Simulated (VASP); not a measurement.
Input of a VASP 6.6.1 run:

File INCAR:

```
SYSTEM = SrSi53
PREC     = Accurate       ! precision mode
ENCUT    = 520            ! plane-wave cutoff, eV
EDIFF    = 1E-6           ! SCF threshold, eV
ISMEAR   = -1             ! smearing method
SIGMA    = 0.01           ! smearing width, eV
LREAL    = Auto         
LASPH    = .TRUE.         ! aspherical terms in the spheres
NELM     = 100            ! most SCF steps
ALGO     = Normal         ! electronic algorithm
ISIF     = 2              ! what is computed and relaxed
LWAVE    = .FALSE.        ! write WAVECAR
LCHARG   = .FALSE.        ! write CHGCAR
GGA      = PE             ! functional
NELECT   = 224.0        
NBANDS   = 144            ! bands
LUSENCCL = .FALSE.
```

KPOINTS

```
Automatic mesh
0
G
  2 2 2
  0 0 0
```

File POSCAR:

```
SrSi53
1.0
    0.0000000000      8.1406800000      8.1406800000
    8.1406800000      0.0000000000      8.1406800000
    8.1406800000      8.1406800000      0.0000000000
Sr Si
1 53
Direct
    0.2500000000      0.2500000000      0.2500000000
    0.2527876337      0.2527876337      0.5836878911
    0.2527876337      0.2527876337      0.9107368416
    0.2527876337      0.5836878911      0.2527876337
    0.2496397304      0.5834534232      0.5834534232
    0.2527876337      0.5836878911      0.9107368416
    0.2527876337      0.9107368416      0.2527876337
    0.2527876337      0.9107368416      0.5836878911
    0.2500820106      0.9166393298      0.9166393298
    0.5836878911      0.2527876337      0.2527876337
    0.5834534232      0.2496397304      0.5834534232
    0.5836878911      0.2527876337      0.9107368416
    0.5834534232      0.5834534232      0.2496397304
    0.5834534232      0.5834534232      0.5834534232
    0.5842487511      0.5842487511      0.9157512489
    0.5836878911      0.9107368416      0.2527876337
    0.5842487511      0.9157512489      0.5842487511
    0.5842487511      0.9157512489      0.9157512489
    0.9107368416      0.2527876337      0.2527876337
    0.9107368416      0.2527876337      0.5836878911
    0.9166393298      0.2500820106      0.9166393298
    0.9107368416      0.5836878911      0.2527876337
    0.9157512489      0.5842487511      0.5842487511
    0.9157512489      0.5842487511      0.9157512489
    0.9166393298      0.9166393298      0.2500820106
    0.9157512489      0.9157512489      0.5842487511
    0.9166393298      0.9166393298      0.9166393298
    0.1439470621      0.1439470621      0.1439470621
    0.1439470621      0.1439470621      0.5681588136
    0.1673207928      0.1673207928      0.8326792072
    0.1439470621      0.5681588136      0.1439470621
    0.1652109595      0.5010159981      0.5010159981
    0.1652109595      0.5010159981      0.8327570444
    0.1673207928      0.8326792072      0.1673207928
    0.1652109595      0.8327570444      0.5010159981
    0.1673207928      0.8326792072      0.8326792072
    0.5681588136      0.1439470621      0.1439470621
    0.5010159981      0.1652109595      0.5010159981
    0.5010159981      0.1652109595      0.8327570444
    0.5010159981      0.5010159981      0.1652109595
    0.5000000000      0.5000000000      0.5000000000
    0.5010159981      0.5010159981      0.8327570444
    0.5010159981      0.8327570444      0.1652109595
    0.5010159981      0.8327570444      0.5010159981
    0.4985313824      0.8338228725      0.8338228725
    0.8326792072      0.1673207928      0.1673207928
    0.8327570444      0.1652109595      0.5010159981
    0.8326792072      0.1673207928      0.8326792072
    0.8327570444      0.5010159981      0.1652109595
    0.8327570444      0.5010159981      0.5010159981
    0.8338228725      0.4985313824      0.8338228725
    0.8326792072      0.8326792072      0.1673207928
    0.8338228725      0.8338228725      0.4985313824
    0.8338228725      0.8338228725      0.8338228725
```

Potentials or basis: VASP PAW PBE potentials, release 64 (Sr_sv, Si).

Run with:

```console
$ cat potpaw_PBE.64/Sr_sv/POTCAR potpaw_PBE.64/Si/POTCAR > POTCAR
$ mpirun -np 1 vasp_std > vasp.out
```

Task: Predict the largest force.

Result: 0.030 eV/Å.

Forces on the atoms (eV/Å):
```
Sr   0.000  0.000  0.000
Si   0.001  0.001  0.007
Si  -0.001 -0.001  0.007
Si   0.001  0.007  0.001
Si   0.000  0.000  0.000
Si  -0.007 -0.001  0.001
Si  -0.001  0.007 -0.001
Si  -0.007  0.001 -0.001
Si   0.013 -0.013 -0.013
Si   0.007  0.001  0.001
Si   0.000  0.000  0.000
Si  -0.001 -0.007  0.001
Si   0.000  0.000  0.000
Si   0.000  0.000  0.000
Si   0.000  0.000  0.006
Si  -0.001  0.001 -0.007
Si   0.000  0.006  0.000
Si  -0.006  0.000  0.000
Si   0.007 -0.001 -0.001
Si   0.001 -0.007 -0.001
Si  -0.013  0.013 -0.013
Si   0.001 -0.001 -0.007
Si   0.006  0.000  0.000
Si   0.000 -0.006  0.000
Si  -0.013 -0.013  0.013
Si   0.000  0.000 -0.006
Si   0.013  0.013  0.013
Si  -0.017 -0.017 -0.017
Si   0.017  0.017 -0.017
Si   0.000  0.000 -0.011
Si   0.017 -0.017  0.017
Si  -0.007  0.005  0.005
Si  -0.005  0.007  0.005
Si   0.000 -0.011  0.000
Si  -0.005  0.005  0.007
Si   0.011  0.000  0.000
Si  -0.017  0.017  0.017
Si   0.005 -0.007  0.005
Si   0.007 -0.005  0.005
Si   0.005  0.005 -0.007
Si   0.000  0.000  0.000
Si  -0.005 -0.005 -0.007
Si   0.007  0.005 -0.005
Si  -0.005 -0.007 -0.005
Si  -0.004  0.004  0.004
Si  -0.011  0.000  0.000
Si   0.005 -0.005  0.007
Si   0.000  0.011  0.000
Si   0.005  0.007 -0.005
Si  -0.007 -0.005 -0.005
Si   0.004 -0.004  0.004
Si   0.000  0.000  0.011
Si   0.004  0.004 -0.004
Si  -0.004 -0.004 -0.004
```

Caveat: the cell carries a net charge on a neutralising background, which shifts energy and pressure.

Time and hardware: the PBE single point behind this (54 atoms in its input) took 74 s of wall time on one NVIDIA H100 GPU, with one MPI rank of Intel Xeon 8481C. The host was shared, so the time is rough.
